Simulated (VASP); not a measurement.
# SiMo6 in VASP: further runs

SiMo6 is run at these levels: PBE; tasks: single point.

Everything below comes from runs of VASP 6.6.1. Logs are shortened: lines on timing, memory, paths and dates and some standing lists are left out, and cuts for length are marked.

## Step 1: The cell of the first run

It takes space group Pm-3 (No. 200, cubic). Conventional cell: a = 4.846 Å, b = 4.846 Å, c = 4.846 Å, α = 90.00°, β = 90.00°, γ = 90.00°. Within 3.6 Å of Si (site symmetry m-3) lie 12 Mo at 2.71 Å. Within 3.2 Å of Mo (site symmetry mm2) lie 10 Mo at 2.40 to 2.97 Å and 2 Si at 2.71 Å.

## Step 2: Single point, PBE

INCAR

```
PREC = Accurate
ENCUT = 400
EDIFF = 1E-6
ISMEAR = -1
SIGMA = 0.05
LREAL = F
LASPH = T
NELM = 120
ALGO = Normal
ISIF = 2
LWAVE = F
LCHARG = T
GGA = PE
LELF = T
LVHAR = T
NBANDS = 53
GGA_COMPAT = F
```

KPOINTS

```
Automatic mesh
0
Gamma
  3 3 3
```

POSCAR

```
SiMo6
1.0
    4.8456390000      0.0000000000      0.0000000000
    0.0000000000      4.8456390000      0.0000000000
    0.0000000000      0.0000000000      4.8456390000
Si Mo
1 6
Direct
   -0.0020777445      0.0029416141      0.0011092448
    0.2504592274      0.0029310892      0.5010994422
    0.4979279307      0.7504110397      0.0011104831
    0.7454073653      0.0029329465      0.5011023314
    0.4979184376      0.2554589807      0.0011034664
   -0.0020762999      0.5029375899      0.7485852743
   -0.0020740299      0.5029316051      0.2536350727
```

Potentials or basis: VASP PAW PBE potentials, release 64 (Si, Mo_sv).

The run is started by

```console
$ cat potpaw_PBE.64/Si/POTCAR potpaw_PBE.64/Mo_sv/POTCAR > POTCAR
$ mpirun -np 1 vasp_std > vasp.out
```

OUTCAR:

```text
PREC = Accurate
   ENCUT = 400
   EDIFF = 1E-6
   ISMEAR = -1
   LREAL = F
   LASPH = T
   NELM = 120
   ISIF = 2
   GGA = PE

 ion  position               nearest neighbor table
   1  0.998  0.003  0.001-   4 2.71   7 2.71   5 2.71   6 2.71   2 2.71   3 2.71   5 2.71   4 2.71
                             6 2.71   3 2.71   7 2.71   2 2.71
   2  0.250  0.003  0.501-   4 2.40   4 2.45   1 2.71   1 2.71   3 2.97   5 2.97   5 2.97   7 2.97
                             7 2.97   6 2.97   3 2.97   6 2.97
   3  0.498  0.750  0.001-   5 2.40   5 2.45   1 2.71   1 2.71   2 2.97   4 2.97   6 2.97   7 2.97
                             6 2.97   7 2.97   2 2.97   4 2.97
   4  0.745  0.003  0.501-   2 2.40   2 2.45   1 2.71   1 2.71   7 2.97   3 2.97   7 2.97   6 2.97
                             6 2.97   5 2.97   5 2.97   3 2.97
   5  0.498  0.255  0.001-   3 2.40   3 2.45   1 2.71   1 2.71   2 2.97   6 2.97   7 2.97   2 2.97
                             6 2.97   4 2.97   4 2.97   7 2.97
   6  0.998  0.503  0.749-   7 2.40   7 2.45   1 2.71   1 2.71   5 2.97   4 2.97   3 2.97   3 2.97
                             5 2.97   2 2.97   4 2.97   2 2.97
   7  0.998  0.503  0.254-   6 2.40   6 2.45   1 2.71   1 2.71   4 2.97   4 2.97   5 2.97   2 2.97
                             2 2.97   3 2.97   3 2.97   5 2.97

  LATTYP: Found a simple cubic cell.
 ALAT       =     4.8456390000

  Lattice vectors:

 A1 = (   4.8456390000,   0.0000000000,   0.0000000000)
 A2 = (   0.0000000000,   4.8456390000,   0.0000000000)
 A3 = (   0.0000000000,   0.0000000000,   4.8456390000)

Analysis of symmetry for initial positions (statically):
=====================================================================
 Subroutine PRICEL returns:
 Original cell was already a primitive cell.

 Routine SETGRP: Setting up the symmetry group for a
 simple cubic supercell.

 Subroutine GETGRP returns: Found  1 space group operations
 (whereof  1 operations were pure point group operations)
 out of a pool of 48 trial point group operations.

The static configuration has the point symmetry C_1 .

Analysis of symmetry for dynamics (positions and initial velocities):
=====================================================================
 Subroutine PRICEL returns:
 Original cell was already a primitive cell.

 Routine SETGRP: Setting up the symmetry group for a
 simple cubic supercell.

 Subroutine GETGRP returns: Found  1 space group operations
 (whereof  1 operations were pure point group operations)
 out of a pool of 48 trial point group operations.

The dynamic configuration has the point symmetry C_1 .

 Subroutine INISYM returns: Found  1 space group operations
 (whereof  1 operations are pure point group operations),
 and found     1 'primitive' translations

----------------------------------------------------------------------------------------

                                     Primitive cell

  volume of cell :     113.7767

  direct lattice vectors                    reciprocal lattice vectors
     4.845639000  0.000000000  0.000000000     0.206371131  0.000000000  0.000000000
     0.000000000  4.845639000  0.000000000     0.000000000  0.206371131  0.000000000
     0.000000000  0.000000000  4.845639000     0.000000000  0.000000000  0.206371131

  length of vectors
     4.845639000  4.845639000  4.845639000     0.206371131  0.206371131  0.206371131

  position of ions in fractional coordinates (direct lattice)
     0.997922256  0.002941614  0.001109245
     0.250459227  0.002931089  0.501099442
     0.497927931  0.750411040  0.001110483
     0.745407365  0.002932947  0.501102331
     0.497918438  0.255458981  0.001103466
     0.997923700  0.502937590  0.748585274
     0.997925970  0.502931605  0.253635073

  ion indices of the primitive-cell ions
   primitive index   ion index
                 1           1
                 2           2
                 3           3
                 4           4
                 5           5
                 6           6
                 7           7

----------------------------------------------------------------------------------------

 KPOINTS: Automatic mesh

Automatic generation of k-mesh.
 Grid dimensions read from file:
 generate k-points for:    3    3    3

 Generating k-lattice:

  Cartesian coordinates                     Fractional coordinates (reciprocal lattice)
     0.068790377  0.000000000  0.000000000     0.333333333  0.000000000  0.000000000
     0.000000000  0.068790377  0.000000000     0.000000000  0.333333333  0.000000000
     0.000000000  0.000000000  0.068790377     0.000000000  0.000000000  0.333333333

  Length of vectors
     0.068790377  0.068790377  0.068790377

  Shift w.r.t. Gamma in fractional coordinates (k-lattice)
     0.000000000  0.000000000  0.000000000

 Subroutine IBZKPT returns following result:
 ===========================================

 Found     14 irreducible k-points:

 Following reciprocal coordinates:
            Coordinates               Weight
  0.000000  0.000000  0.000000      1.000000
  0.333333  0.000000  0.000000      2.000000
  0.000000  0.333333  0.000000      2.000000
  0.000000  0.000000  0.333333      2.000000
  0.333333  0.333333  0.000000      2.000000
  0.000000  0.333333  0.333333      2.000000
  0.333333  0.000000  0.333333      2.000000
 -0.333333  0.333333  0.000000      2.000000
 -0.333333  0.000000  0.333333      2.000000
  0.000000 -0.333333  0.333333      2.000000
  0.333333  0.333333  0.333333      2.000000
 -0.333333  0.333333  0.333333      2.000000
 -0.333333 -0.333333  0.333333      2.000000
  0.333333 -0.333333  0.333333      2.000000
   k-points           NKPTS =     14   k-points in BZ     NKDIM =     14   number of bands    NBANDS=     53
   number of dos      NEDOS =    301   number of ions     NIONS =      7
   total plane-waves  NPLWV =  32768
   dimension x,y,z NGX =    32 NGY =   32 NGZ =   32
   dimension x,y,z NGXF=    64 NGYF=   64 NGZF=   64
   ions per type =               1   6
   NGX,Y,Z   is equivalent  to a cutoff of  10.98, 10.98, 10.98 a.u.
   NGXF,Y,Z  is equivalent  to a cutoff of  21.96, 21.96, 21.96 a.u.
 SYSTEM =  unknown system
   PREC   = accura    normal or accurate (medium, high low for compatibility)
   ISTART =      0    job   : 0-new  1-cont  2-samecut
   ICHARG =      2    charge: 1-file 2-atom 10-const
   ISPIN  =      1    spin polarized calculation?
   LNONCOLLINEAR =      F non collinear calculations
   LSORBIT =      F    spin-orbit coupling
   LASPH  =      T    aspherical Exc in radial PAW
   ENCUT  =  400.0 eV  29.40 Ry    5.42 a.u.   7.90  7.90  7.90*2*pi/ulx,y,z
   NELM   =    120;   NELMIN=  2; NELMDL= -5     # of ELM steps
   EDIFF  = 0.1E-05   stopping-criterion for ELM
   LREAL  =      F    real-space projection
   EDIFFG = 0.1E-04   stopping-criterion for IOM
   NSW    =      0    number of steps for IOM
   IBRION =     -1    ionic relax: 0-MD 1-quasi-New 2-CG
   NFREE  =      0    steps in history (QN), initial steepest desc. (CG)
   ISIF   =      2    stress and relaxation
   ISYM   =      2    0-nonsym 1-usesym 2-fastsym
   POTIM  = 0.5000    time-step for ionic-motion
   TEBEG  =    0.0;   TEEND  =   0.0 temperature during run
   PSTRESS=    0.0 pullay stress
   NELECT =      88.0000    total number of electrons
   NUPDOWN=      -1.0000    fix difference up-down
   EMIN   =  10.00;   EMAX   =-10.00  energy-range for DOS
   EFERMI =   0.00;   METHOD = LEGACY
   ISMEAR =    -1;   SIGMA  =   0.05  broadening in eV -4-tet -1-fermi 0-gaus
   EFERMI_NEDOS =   21; number of points for ismear=-14 and -15
   IALGO  =     38    algorithm
   IMIX   =      4    mixing-type and parameters
     AMIX     =   0.40;   BMIX     =  1.00
     AMIX_MAG =   1.60;   BMIX_MAG =  1.00
  volume/ion in A,a.u.               =      16.25       109.69
  Fermi-wavevector in a.u.,A,eV,Ry     =   1.502743  2.839772 30.725166  2.258236
  Thomas-Fermi vector in A             =   2.613944
   LORBIT       =      0    0 simple, 1 ext, 2 COOP (PROOUT), +10 PAW based schemes
   GGA     = PE    functional components
   LHFCALC =     F    Hartree Fock is set to
   AEXX    =    0.0000 exact exchange contribution
   IVDW    =     0    specifies the selected vdW correction
   LEPSILON=     F    determine dielectric tensor
   LRPA    =     F    only Hartree local field effects (RPA)
 non-spin polarized calculation
  energy-cutoff  :      400.00
  volume of cell :      113.78
 maximum number of plane-waves:      2103
   NGX = 15   NGY = 15   NGZ = 15

 number of electron      88.0000040 magnetization

 Free energy of the ion-electron system (eV)
  ---------------------------------------------------
  ext. energy  EPLUGINS =         0.00000000
  ---------------------------------------------------
  free energy    TOTEN  =       -69.88098967 eV

  energy without entropy =      -69.84930845  energy(sigma->0) =      -69.86514906

 E-fermi :  10.8845     XC(G=0): -12.6853

 val. band max:       10.6707070686   @ k =  -0.3333  -0.3333   0.3333
 cond. band min:      10.9703831911   @ k =  -0.3333   0.3333   0.0000
 fundamental gap:      0.2996761225
 Fermi energy:        10.8844542666

 k-point     1 :       0.0000    0.0000    0.0000
  band No.  band energies     occupation
      1     -49.8692      2.00000
      2     -49.7423      2.00000
      3     -49.7422      2.00000
      4     -49.3799      2.00000
      5     -49.3798      2.00000
      6     -49.3798      2.00000
[... 45 lines left out ...]
     52      14.1487      0.00000
     53      14.6111      0.00000

 k-point     2 :       0.3333    0.0000    0.0000
  band No.  band energies     occupation
      1     -49.8255      2.00000
      2     -49.7668      2.00000
      3     -49.6684      2.00000
      4     -49.4797      2.00000
      5     -49.3798      2.00000
      6     -49.3797      2.00000
[... 45 lines left out ...]
     52      13.7458      0.00000
     53      13.9968      0.00000

 k-point     3 :       0.0000    0.3333    0.0000
  band No.  band energies     occupation
      1     -49.8256      2.00000
      2     -49.7669      2.00000
      3     -49.6683      2.00000
      4     -49.4796      2.00000
      5     -49.3799      2.00000
      6     -49.3797      2.00000
[... 45 lines left out ...]
     52      13.7459      0.00000
     53      13.9968      0.00000
[... 505 lines left out ...]
 k-point    13 :      -0.3333   -0.3333    0.3333
  band No.  band energies     occupation
      1     -49.7201      2.00000
      2     -49.6737      2.00000
      3     -49.6736      2.00000
      4     -49.4869      2.00000
      5     -49.4868      2.00000
      6     -49.4722      2.00000
[... 45 lines left out ...]
     52      13.2118      0.00000
     53      13.4225      0.00000

 k-point    14 :       0.3333   -0.3333    0.3333
  band No.  band energies     occupation
      1     -49.7201      2.00000
      2     -49.6737      2.00000
      3     -49.6736      2.00000
      4     -49.4869      2.00000
      5     -49.4868      2.00000
      6     -49.4722      2.00000
[... 45 lines left out ...]
     52      13.2118      0.00000
     53      13.4225      0.00000

------------------------ aborting loop because EDIFF is reached ----------------------------------------

  FORCE on cell =-STRESS in cart. coord.  units (eV):
  Direction    XX          YY          ZZ          XY          YZ          ZX
  --------------------------------------------------------------------------------------
  -------------------------------------------------------------------------------------
  Total       -0.2302011     -0.2294625     -0.2309108     -0.0000571      0.0002868     -0.0001238
  in kB       -3.2416403     -3.2312400     -3.2516341     -0.0008041      0.0040392     -0.0017431
  external PRESSURE =      -3.2415048 kB  Pullay stress =       0.0000000 kB

 VOLUME and BASIS-vectors are now :
 -----------------------------------------------------------------------------
  energy-cutoff  :      400.00
  volume of cell :      113.78
      direct lattice vectors                 reciprocal lattice vectors
     4.845639000  0.000000000  0.000000000     0.206371131  0.000000000  0.000000000
     0.000000000  4.845639000  0.000000000     0.000000000  0.206371131  0.000000000
     0.000000000  0.000000000  4.845639000     0.000000000  0.000000000  0.206371131

 POSITION                                       TOTAL-FORCE (eV/Angst)
 -----------------------------------------------------------------------------------
      4.83557      0.01425      0.00537        -0.000127     -0.000033     -0.000184
      1.21364      0.01420      2.42815        -0.015619      0.000106      0.000499
      2.41278      3.63622      0.00538        -0.000288      0.014958     -0.000335
      3.61198      0.01421      2.42816         0.015238      0.000040      0.000236
      2.41273      1.23786      0.00535         0.000604     -0.015081      0.000084
      4.83558      2.43705      3.62737         0.000198     -0.000250      0.015215
      4.83559      2.43703      1.22902        -0.000007      0.000260     -0.015515
 -----------------------------------------------------------------------------------
    total drift:                                0.001553     -0.002014     -0.000915

  FREE ENERGIE OF THE ION-ELECTRON SYSTEM (eV)
  ---------------------------------------------------
  free  energy   TOTEN  =       -69.8809896692 eV

  energy  without entropy=      -69.8493084484  energy(sigma->0) =      -69.86514906
```

It took 50 s on 1 thread of Intel Xeon (Emerald Rapids), shared host; peak memory 0.19 GiB.

Results:

```
Free energy            : -69.8810 eV
Pressure               : -0.3 GPa
Largest force          : 0.016 eV/Å
Band gap on the k mesh : zero (bands 44 and 45 overlap by 0.33 eV)
```

Forces in eV/Å, atoms in the order of the input:
```
Si   0.000  0.000  0.000
Mo  -0.016  0.000  0.000
Mo   0.000  0.015  0.000
Mo   0.015  0.000  0.000
Mo   0.001 -0.015  0.000
Mo   0.000  0.000  0.015
Mo   0.000  0.000 -0.016
```

Caveat: the k points lie up to 0.43 Å⁻¹ apart.

## Step 3: Single point, PBE

INCAR

```
SYSTEM = SiMo6
  ALGO = Normal
  EDIFF = 1E-6
  ENCUT = 400
  GGA = PE
  GGA_COMPAT = .False.
  ISIF = 2
  ISMEAR = -1
  LASPH = .True.
  LCHARG = .True.
  LELF = .True.
  LREAL = .False.
  LVHAR = .True.
  LWAVE = .False.
  NBANDS = 53
  NELM = 120
  PREC = Accurate
  SIGMA = 0.05
```

KPOINTS

```
k-points
0
Gamma
  3 3 3
  0 0 0
```

POSCAR

```
SiMo6
1.0
    4.8456390000      0.0000000000      0.0000000000
    0.0000000000      4.8456390000      0.0000000000
    0.0000000000      0.0000000000      4.8456390000
Si Mo
1 6
Direct
   -0.1682207445     -0.1630350507     -0.1651755321
    0.3314877563     -0.1635986503      0.5819616360
    0.3313106899      0.8364120810      0.0871596089
    0.8312280382      0.0892986456      0.3343565214
    0.5789155981      0.3366732437     -0.1657393380
    0.0841129519      0.3364963837      0.8342732506
   -0.1687843440      0.5841006728      0.3345331751
```

Potentials or basis: VASP PAW PBE potentials, release 64 (Si, Mo_sv).

The run is started by

```console
$ cat potpaw_PBE.64/Si/POTCAR potpaw_PBE.64/Mo_sv/POTCAR > POTCAR
$ mpirun -np 1 vasp_std > vasp.out
```

OUTCAR:

```text
SYSTEM = SiMo6
   EDIFF = 1E-6
   ENCUT = 400
   GGA = PE
   ISIF = 2
   ISMEAR = -1
   LASPH = .True.
   LREAL = .False.
   NELM = 120
   PREC = Accurate

 ion  position               nearest neighbor table
   1  0.832  0.837  0.835-   6 2.71   4 2.71   3 2.71   2 2.71   5 2.71   7 2.71   4 2.72   6 2.72
                             3 2.72   2 2.72   7 2.72   5 2.72
   2  0.331  0.836  0.582-   3 2.40   3 2.45   1 2.71   1 2.72   5 2.97   7 2.97   6 2.97   6 2.97
                             4 2.97   5 2.97   7 2.97   4 2.97
   3  0.331  0.836  0.087-   2 2.40   2 2.45   1 2.71   1 2.72   7 2.97   7 2.97   6 2.97   4 2.97
                             5 2.97   4 2.97   6 2.97   5 2.97
   4  0.831  0.089  0.334-   7 2.40   7 2.45   1 2.71   1 2.72   5 2.97   5 2.97   6 2.97   3 2.97
                             2 2.97   3 2.97   6 2.97   2 2.97
   5  0.579  0.337  0.834-   6 2.40   6 2.45   1 2.71   1 2.72   7 2.97   2 2.97   4 2.97   4 2.97
                             3 2.97   2 2.97   7 2.97   3 2.97
   6  0.084  0.336  0.834-   5 2.40   5 2.45   1 2.71   1 2.72   2 2.97   2 2.97   3 2.97   4 2.97
                             7 2.97   4 2.97   3 2.97   7 2.97
   7  0.831  0.584  0.335-   4 2.40   4 2.45   1 2.71   1 2.72   5 2.97   2 2.97   3 2.97   3 2.97
                             6 2.97   5 2.97   2 2.97   6 2.97
[... 185 lines left out ...]
      1     -49.8691      2.00000
      2     -49.7422      2.00000
      3     -49.7422      2.00000
      4     -49.3797      2.00000
      5     -49.3796      2.00000
      6     -49.3796      2.00000
[... 325 lines left out ...]
     52      13.2117      0.00000
     53      13.4226      0.00000

------------------------ aborting loop because EDIFF is reached ----------------------------------------

  FORCE on cell =-STRESS in cart. coord.  units (eV):
  Direction    XX          YY          ZZ          XY          YZ          ZX
  --------------------------------------------------------------------------------------
  -------------------------------------------------------------------------------------
  Total       -0.2301898     -0.2301898     -0.2301898      0.0008344      0.0008344      0.0008344
  in kB       -3.2414804     -3.2414804     -3.2414804      0.0117500      0.0117500      0.0117500
  external PRESSURE =      -3.2414804 kB  Pullay stress =       0.0000000 kB

 VOLUME and BASIS-vectors are now :
 -----------------------------------------------------------------------------
  energy-cutoff  :      400.00
  volume of cell :      113.78
      direct lattice vectors                 reciprocal lattice vectors
     4.845639000  0.000000000  0.000000000     0.206371131  0.000000000  0.000000000
     0.000000000  4.845639000  0.000000000     0.000000000  0.206371131  0.000000000
     0.000000000  0.000000000  4.845639000     0.000000000  0.000000000  0.206371131

 POSITION                                       TOTAL-FORCE (eV/Angst)
 -----------------------------------------------------------------------------------
      4.03050      4.05563      4.04526        -0.017979     -0.017979     -0.017979
      1.60627      4.05290      2.81998        -0.003329      0.008621      0.023279
      1.60541      4.05295      0.42234         0.013590      0.006557     -0.030738
      4.02783      0.43271      1.62017         0.006557     -0.030738      0.013590
      2.80522      1.63140      4.04253         0.023279     -0.003329      0.008621
      0.40758      1.63054      4.04259        -0.030738      0.013590      0.006557
      4.02777      2.83034      1.62103         0.008621      0.023279     -0.003329
 -----------------------------------------------------------------------------------
    total drift:                               -0.000694      0.021828     -0.022676

  FREE ENERGIE OF THE ION-ELECTRON SYSTEM (eV)
  ---------------------------------------------------
  free  energy   TOTEN  =       -69.8807795006 eV

  energy  without entropy=      -69.8490728098  energy(sigma->0) =      -69.86492616
```

stdout:

```text
POSCAR found type information on POSCAR SiMo
 POSCAR found :  2 types and       7 ions
 scaLAPACK will be used
 LDA part: xc-table for (Slater+PW92), standard interpolation
 POSCAR, INCAR and KPOINTS ok, starting setup
 FFT: planning ... GRIDC
 FFT: planning ... GRID_SOFT
 FFT: planning ... GRID
 WAVECAR not read
 entering main loop
```

Run time: 25 s. Hardware: 1 thread of Intel Xeon (Emerald Rapids), shared host; peak memory 0.18 GiB.

What came out:

```
Free energy            : -69.8808 eV
Pressure               : -0.3 GPa
Largest force          : 0.034 eV/Å
Band gap on the k mesh : zero (bands 44 and 45 overlap by 0.34 eV)
```

Forces in eV/Å, atoms in the order of the input:
```
Si  -0.018 -0.018 -0.018
Mo  -0.003  0.009  0.023
Mo   0.014  0.007 -0.031
Mo   0.007 -0.031  0.014
Mo   0.023 -0.003  0.009
Mo  -0.031  0.014  0.007
Mo   0.009  0.023 -0.003
```

Caveat: the k points lie up to 0.43 Å⁻¹ apart.

[end of part 1 of 2]

The gap in the log of VASP goes by the Fermi energy; the results here count the filled bands.